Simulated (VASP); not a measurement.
# Ra2BrN (R-3m) in VASP: a series of runs

Ra2BrN is run at these levels: PBE; tasks: single point, relaxation of shape and atoms at fixed volume.

Everything below comes from runs of VASP 6.6.1. Logs are shortened: lines on timing, memory, paths and dates and some standing lists are left out, and cuts for length are marked.

## (1) The cell of the first run

Symmetry: R-3m, No. 166, trigonal system. The conventional cell has a = 4.348 Å, b = 4.348 Å, c = 25.013 Å, α = 90.00°, β = 90.00°, γ = 120.00°. Within 4.0 Å of Ra (site symmetry 3m) lie 3 N at 2.94 Å and 3 Br at 3.64 Å and 3 Ra at 3.96 Å. Within 4.9 Å of Br (site symmetry -3m) lie 6 Ra at 3.64 Å and 6 Br at 4.35 Å and 6 N at 4.87 Å. N (site symmetry -3m) has 6 Ra at 2.94 Å within 3.9 Å.

## (2) Single point, PBE (34.12 Å³/atom)

INCAR

```
SYSTEM = Ra2BrN
PREC = Accurate
ENCUT = 520
EDIFF = 1E-7
ISMEAR = 0
SIGMA = 0.05
LREAL = .FALSE.
LASPH = .TRUE.
NELM = 100
ALGO = Normal
ISIF = 2
LWAVE = .FALSE.
LCHARG = .FALSE.
GGA = PE
NBANDS = 24
```

KPOINTS

```
regular mesh
0
G
  6 6 6
  0 0 0
```

POSCAR

```
Ra2BrN
1.0
    2.1739064634      1.2551054819      8.3377577027
   -2.1739064634      1.2551054819      8.3377577027
    0.0000000000     -2.5102109637      8.3377577027
Ra Br N
2 1 1
Direct
    0.2279967348      0.2279967348      0.2279967348
    0.7720032652      0.7720032652      0.7720032652
    0.0000000000      0.0000000000      0.0000000000
    0.5000000000      0.5000000000      0.5000000000
```

Potentials or basis: VASP PAW PBE potentials, release 64 (Ra_sv, Br, N).

The run is started by

```
> cat potpaw_PBE.64/Ra_sv/POTCAR potpaw_PBE.64/Br/POTCAR potpaw_PBE.64/N/POTCAR > POTCAR
> mpirun -np 1 vasp_std > vasp.out
```

OUTCAR:

```text
SYSTEM = Ra2BrN
   PREC = Accurate
   ENCUT = 520
   EDIFF = 1E-7
   ISMEAR = 0
   LREAL = .FALSE.
   LASPH = .TRUE.
   NELM = 100
   ISIF = 2
   GGA = PE

 ion  position               nearest neighbor table
   1  0.228  0.228  0.228-
   2  0.772  0.772  0.772-
   3  0.000  0.000  0.000-
   4  0.500  0.500  0.500-

  LATTYP: Found a trigonal (rhomboedric) cell.
 ALAT       =     8.7074314577
 COS(alpha) =     0.8753387222

  Lattice vectors:

 A1 = (   2.1739064634,   1.2551054819,   8.3377577027)
 A2 = (  -2.1739064634,   1.2551054819,   8.3377577027)
 A3 = (   0.0000000000,  -2.5102109637,   8.3377577027)

Analysis of symmetry for initial positions (statically):
=====================================================================
 Subroutine PRICEL returns:
 Original cell was already a primitive cell.

 Routine SETGRP: Setting up the symmetry group for a
 trigonal (rhombohedral) supercell.

 Subroutine GETGRP returns: Found 12 space group operations
 (whereof 12 operations were pure point group operations)
 out of a pool of 12 trial point group operations.

The static configuration has the point symmetry D_3d.

Analysis of symmetry for dynamics (positions and initial velocities):
=====================================================================
 Subroutine PRICEL returns:
 Original cell was already a primitive cell.

 Routine SETGRP: Setting up the symmetry group for a
 trigonal (rhombohedral) supercell.

 Subroutine GETGRP returns: Found 12 space group operations
 (whereof 12 operations were pure point group operations)
 out of a pool of 12 trial point group operations.

The dynamic configuration has the point symmetry D_3d.

 Subroutine INISYM returns: Found 12 space group operations
 (whereof 12 operations are pure point group operations),
 and found     1 'primitive' translations

----------------------------------------------------------------------------------------

                                     Primitive cell

  volume of cell :     136.4965

  direct lattice vectors                    reciprocal lattice vectors
     2.173906463  1.255105482  8.337757703     0.230000696  0.132790964  0.039978774
    -2.173906463  1.255105482  8.337757703    -0.230000696  0.132790964  0.039978774
     0.000000000 -2.510210964  8.337757703     0.000000000 -0.265581928  0.039978774

  length of vectors
     8.707431458  8.707431458  8.707431458     0.268574129  0.268574129  0.268574129

  position of ions in fractional coordinates (direct lattice)
     0.227996735  0.227996735  0.227996735
     0.772003265  0.772003265  0.772003265
     0.000000000  0.000000000  0.000000000
     0.500000000  0.500000000  0.500000000

  ion indices of the primitive-cell ions
   primitive index   ion index
                 1           1
                 2           2
                 3           3
                 4           4

----------------------------------------------------------------------------------------

 KPOINTS: regular mesh

Automatic generation of k-mesh.
 Grid dimensions read from file:
 generate k-points for:    6    6    6

 Generating k-lattice:

  Cartesian coordinates                     Fractional coordinates (reciprocal lattice)
     0.038333449  0.022131827  0.006663129     0.166666667  0.000000000  0.000000000
    -0.038333449  0.022131827  0.006663129     0.000000000  0.166666667  0.000000000
     0.000000000 -0.044263655  0.006663129     0.000000000  0.000000000  0.166666667

  Length of vectors
     0.044762355  0.044762355  0.044762355

  Shift w.r.t. Gamma in fractional coordinates (k-lattice)
     0.000000000  0.000000000  0.000000000

 Subroutine IBZKPT returns following result:
 ===========================================

 Found     32 irreducible k-points:

 Following reciprocal coordinates:
            Coordinates               Weight
  0.000000  0.000000  0.000000      1.000000
  0.166667 -0.000000 -0.000000      6.000000
  0.333333 -0.000000  0.000000      6.000000
  0.500000 -0.000000  0.000000      3.000000
  0.166667  0.166667  0.000000      6.000000
  0.333333  0.166667  0.000000     12.000000
[... 16 lines left out ...]
  0.500000  0.500000  0.166667      6.000000
 -0.333333  0.500000  0.166667     12.000000
 [... further k-points ...]
   k-points           NKPTS =     32   k-points in BZ     NKDIM =     32   number of bands    NBANDS=     24
   number of dos      NEDOS =    301   number of ions     NIONS =      4
   total plane-waves  NPLWV = 343000
   dimension x,y,z NGX =    70 NGY =   70 NGZ =   70
   dimension x,y,z NGXF=   140 NGYF=  140 NGZF=  140
   ions per type =               2   1   1
   NGX,Y,Z   is equivalent  to a cutoff of  13.36, 13.36, 13.36 a.u.
   NGXF,Y,Z  is equivalent  to a cutoff of  26.73, 26.73, 26.73 a.u.
 SYSTEM =  Ra2BrN
   PREC   = accura    normal or accurate (medium, high low for compatibility)
   ISTART =      0    job   : 0-new  1-cont  2-samecut
   ICHARG =      2    charge: 1-file 2-atom 10-const
   ISPIN  =      1    spin polarized calculation?
   LNONCOLLINEAR =      F non collinear calculations
   LSORBIT =      F    spin-orbit coupling
   LASPH  =      T    aspherical Exc in radial PAW
   ENCUT  =  520.0 eV  38.22 Ry    6.18 a.u.  16.19 16.19 16.19*2*pi/ulx,y,z
   NELM   =    100;   NELMIN=  2; NELMDL= -5     # of ELM steps
   EDIFF  = 0.1E-06   stopping-criterion for ELM
   LREAL  =      F    real-space projection
   EDIFFG = 0.1E-05   stopping-criterion for IOM
   NSW    =      0    number of steps for IOM
   IBRION =     -1    ionic relax: 0-MD 1-quasi-New 2-CG
   NFREE  =      0    steps in history (QN), initial steepest desc. (CG)
   ISIF   =      2    stress and relaxation
   ISYM   =      2    0-nonsym 1-usesym 2-fastsym
   POTIM  = 0.5000    time-step for ionic-motion
   TEBEG  =    0.0;   TEEND  =   0.0 temperature during run
   PSTRESS=    0.0 pullay stress
   NELECT =      32.0000    total number of electrons
   NUPDOWN=      -1.0000    fix difference up-down
   EMIN   =  10.00;   EMAX   =-10.00  energy-range for DOS
   EFERMI =   0.00;   METHOD = LEGACY
   ISMEAR =     0;   SIGMA  =   0.05  broadening in eV -4-tet -1-fermi 0-gaus
   EFERMI_NEDOS =   21; number of points for ismear=-14 and -15
   IALGO  =     38    algorithm
   IMIX   =      4    mixing-type and parameters
     AMIX     =   0.40;   BMIX     =  1.00
     AMIX_MAG =   1.60;   BMIX_MAG =  1.00
  volume/ion in A,a.u.               =      34.12       230.28
  Fermi-wavevector in a.u.,A,eV,Ry     =   1.009449  1.907582 13.864158  1.018987
  Thomas-Fermi vector in A             =   2.142378
   LORBIT       =      0    0 simple, 1 ext, 2 COOP (PROOUT), +10 PAW based schemes
   GGA     = PE    functional components
   LHFCALC =     F    Hartree Fock is set to
   AEXX    =    0.0000 exact exchange contribution
   IVDW    =     0    specifies the selected vdW correction
   LEPSILON=     F    determine dielectric tensor
   LRPA    =     F    only Hartree local field effects (RPA)
 non-spin polarized calculation
 Gauss-broadening in eV      SIGMA  =   0.05
  energy-cutoff  :      520.00
  volume of cell :      136.50
 maximum number of plane-waves:      3694
 NGX is ok and might be reduce to    70
   NGX = 33   NGY = 33   NGZ = 33

 number of electron      31.9999999 magnetization

 Free energy of the ion-electron system (eV)
  ---------------------------------------------------
  ext. energy  EPLUGINS =         0.00000000
  ---------------------------------------------------
  free energy    TOTEN  =       -16.76791209 eV

  energy without entropy =      -16.76791209  energy(sigma->0) =      -16.76791209

 E-fermi :   3.5747     XC(G=0):  -8.6108

 val. band max:        3.3553275112   @ k =   0.5000   0.5000   0.0000
 cond. band min:       3.9191404837   @ k =   0.0000   0.0000   0.0000
 fundamental gap:      0.5638129726
 Fermi energy:         3.5746864969

 k-point     1 :       0.0000    0.0000    0.0000
  band No.  band energies     occupation
      1     -26.0158      2.00000
      2     -25.9281      2.00000
      3     -12.2225      2.00000
      4      -9.0547      2.00000
      5      -7.5155      2.00000
      6      -7.5155      2.00000
[... 16 lines left out ...]
     23       8.1004      0.00000
     24       8.2098      0.00000

 k-point     2 :       0.1667   -0.0000   -0.0000
  band No.  band energies     occupation
      1     -26.0006      2.00000
      2     -25.9233      2.00000
      3     -12.1871      2.00000
      4      -9.0840      2.00000
      5      -7.8549      2.00000
      6      -7.5985      2.00000
[... 16 lines left out ...]
     23       8.0313      0.00000
     24       8.7753      0.00000

 k-point     3 :       0.3333   -0.0000    0.0000
  band No.  band energies     occupation
      1     -25.9668      2.00000
      2     -25.9168      2.00000
      3     -12.1181      2.00000
      4      -9.1875      2.00000
      5      -8.2448      2.00000
      6      -7.7374      2.00000
[... 16 lines left out ...]
     23       8.7780      0.00000
     24       8.8795      0.00000

 k-point     4 :       0.5000   -0.0000    0.0000
  band No.  band energies     occupation
      1     -25.9455      2.00000
      2     -25.9178      2.00000
      3     -12.0842      2.00000
      4      -9.2843      2.00000
      5      -8.3390      2.00000
      6      -7.8001      2.00000
[... 16 lines left out ...]
     23       8.3826      0.00000
     24       9.9332      0.00000

 k-point     5 :       0.1667    0.1667    0.0000
  band No.  band energies     occupation
      1     -26.0005      2.00000
      2     -25.9234      2.00000
      3     -12.1867      2.00000
      4      -9.0910      2.00000
      5      -7.8227      2.00000
      6      -7.6008      2.00000
[... 451 lines left out ...]
 k-point    22 :      -0.1667    0.3333    0.1667
  band No.  band energies     occupation
      1     -25.9460      2.00000
      2     -25.9173      2.00000
      3     -12.0847      2.00000
      4      -9.1996      2.00000
      5      -8.3070      2.00000
      6      -8.0370      2.00000
[... 16 lines left out ...]
     23       8.8204      0.00000
     24       8.9241      0.00000

 k-point    23 :       0.5000    0.5000    0.1667
  band No.  band energies     occupation
      1     -25.9665      2.00000
      2     -25.9171      2.00000
      3     -12.1201      2.00000
      4      -9.1758      2.00000
      5      -8.1916      2.00000
      6      -7.8028      2.00000
[... 16 lines left out ...]
     23       8.3971      0.00000
     24       9.1209      0.00000

 k-point    24 :      -0.3333    0.5000    0.1667
  band No.  band energies     occupation
      1     -25.9458      2.00000
      2     -25.9175      2.00000
      3     -12.0864      2.00000
      4      -9.2027      2.00000
      5      -8.2687      2.00000
      6      -7.9982      2.00000
[... 16 lines left out ...]
     23       9.0284      0.00000
     24       9.1673      0.00000

 [... further k-points ...]
[... 5 lines left out ...]
  --------------------------------------------------------------------------------------
  -------------------------------------------------------------------------------------
  Total       -1.0986761     -1.0986761     -1.0697975      0.0000000     -0.0000000      0.0000000
  in kB      -12.8961083    -12.8961083    -12.5571348      0.0000000     -0.0000000      0.0000000
  external PRESSURE =     -12.7831172 kB  Pullay stress =       0.0000000 kB

 VOLUME and BASIS-vectors are now :
 -----------------------------------------------------------------------------
  energy-cutoff  :      520.00
  volume of cell :      136.50
      direct lattice vectors                 reciprocal lattice vectors
     2.173906463  1.255105482  8.337757703     0.230000696  0.132790964  0.039978774
    -2.173906463  1.255105482  8.337757703    -0.230000696  0.132790964  0.039978774
     0.000000000 -2.510210964  8.337757703     0.000000000 -0.265581928  0.039978774

 POSITION                                       TOTAL-FORCE (eV/Angst)
 -----------------------------------------------------------------------------------
      0.00000      0.00000      5.70294        -0.000000      0.000000      0.007053
      0.00000      0.00000     19.31033        -0.000000     -0.000000     -0.007053
      0.00000      0.00000      0.00000        -0.000000      0.000000      0.000000
      0.00000      0.00000     12.50664         0.000000     -0.000000     -0.000000
 -----------------------------------------------------------------------------------
    total drift:                                0.000000      0.000000     -0.000000

  FREE ENERGIE OF THE ION-ELECTRON SYSTEM (eV)
  ---------------------------------------------------
  free  energy   TOTEN  =       -16.7679120904 eV

  energy  without entropy=      -16.7679120904  energy(sigma->0) =      -16.76791209
```

It took 11 min on 1 thread of Intel Xeon Platinum 8259CL at 2.50GHz (Skylake/Cascade Lake), shared host; peak memory 0.77 GiB.

What came out:

```
Free energy            : -16.7679 eV
Pressure               : -1.3 GPa
Largest force          : 0.007 eV/Å
Band gap on the k mesh : 0.56 eV (least direct gap 1.18 eV)
```

Forces in eV/Å, atoms in the order of the input:
```
Ra   0.000  0.000  0.007
Ra   0.000  0.000 -0.007
Br   0.000  0.000  0.000
N    0.000  0.000  0.000
```

Levels at points of the mesh, in eV from the valence-band top:
```csv
k point,band 13,band 14,band 15,band 16,band 17,band 18,band 19,band 20
"(0.00, 0.00, 0.00)",-3.09,-1.28,-0.65,-0.65,0.56,2.74,3.12,3.41
"(0.50, 0.00, 0.00)",-3.32,-1.15,-0.36,-0.11,1.58,2.71,3.46,4.25
"(0.50, 0.50, 0.00)",-3.35,-0.86,-0.30,0.00,1.18,3.07,3.55,3.96
"(0.50, 0.50, 0.50)",-3.08,-1.60,-0.70,-0.70,1.92,2.44,2.69,3.63
```

Caveat: spin-orbit coupling is left out, which moves the levels of the heavy elements. A k mesh can miss the band edges.

## (3) Relaxation of shape and atoms at fixed volume, PBE (34.12 Å³/atom)

INCAR

```
ALGO = Normal
EDIFF = 1E-7
EDIFFG = -0.04
ENCUT = 600
GGA = PE
IBRION = 2
ISIF = 4
ISMEAR = 0
LASPH = True
LCHARG = False
LREAL = False
LWAVE = False
NELM = 100
NSW = 60
PREC = Accurate
SIGMA = 0.05
```

KPOINTS

```
k-points
0
Gamma
  6 6 6
```

POSCAR

```
Ra2BrN
1.0
    2.1766107296      1.2566667907      8.3170525678
   -2.1766107296      1.2566667907      8.3170525678
    0.0000000000     -2.5133335813      8.3170525678
Ra Br N
2 1 1
Direct
    0.2274121242      0.2274121242      0.2274121242
    0.7725878758      0.7725878758      0.7725878758
    0.0000000000      0.0000000000      0.0000000000
    0.5000000000      0.5000000000      0.5000000000
```

Potentials or basis: VASP PAW PBE potentials, release 64 (Ra_sv, Br, N).

The run is started by

```
> cat potpaw_PBE.64/Ra_sv/POTCAR potpaw_PBE.64/Br/POTCAR potpaw_PBE.64/N/POTCAR > POTCAR
> mpirun -np 1 vasp_std > vasp.out
```

Run time: 18 min. Hardware: 1 thread of Intel Xeon Platinum 8259CL at 2.50GHz (Skylake/Cascade Lake), shared host; peak memory 0.87 GiB.

It converged, with:

* Free energy: -16.7680 eV
* Energy gained by relaxing: 0.6 meV/atom
* Ionic steps: 3
* Pressure after relaxing: -1.4 GPa
* Largest force after relaxing: 0.018 eV/Å
* Band gap on the k mesh: 0.57 eV (least direct gap 1.19 eV)

Forces in eV/Å, atoms in the order of the input:
```
Ra   0.000  0.000 -0.018
Ra   0.000  0.000  0.018
Br   0.000  0.000  0.000
N    0.000  0.000  0.000
```

Stress tensor (GPa, compression positive):
```
-1.29  0.00  0.00
 0.00 -1.29  0.00
 0.00  0.00 -1.47
```

The path:
| step | energy change (eV) | largest force (eV/Å) | pressure (GPa) | volume (Å³) |
| --- | --- | --- | --- | --- |
| 1 | 0.0000 | 0.1381 | -1.20 | 136.50 |
| 2 | -0.0018 | 0.0748 | -1.27 | 136.50 |
| 3 | -0.0023 | 0.0183 | -1.35 | 136.50 |

Final structure:
```
CELL_PARAMETERS angstrom
2.17053 1.25316 8.36373
-2.17053 1.25316 8.36373
0.00000 -2.50631 8.36373
ATOMIC_POSITIONS crystal
Ra 0.22807 0.22807 0.22807
Ra 0.77193 0.77193 0.77193
Br 0.00000 0.00000 0.00000
N 0.50000 0.50000 0.50000
```

Levels at points of the mesh, in eV from the valence-band top:
```tsv
k point	band 12	band 13	band 14	band 15	band 16	band 17	band 18	band 19	band 20
(0.00, 0.00, 0.00)	-3.07	-3.07	-1.28	-0.64	-0.64	0.57	2.75	3.13	3.43
(0.50, 0.00, 0.00)	-3.85	-3.30	-1.14	-0.35	-0.11	1.58	2.71	3.47	4.26
(0.50, 0.50, 0.00)	-3.89	-3.33	-0.86	-0.29	0.00	1.19	3.08	3.55	3.97
(0.50, 0.50, 0.50)	-3.06	-3.06	-1.60	-0.68	-0.68	1.91	2.47	2.68	3.65
```

Caveat: spin-orbit coupling is left out, which moves the levels of the heavy elements.
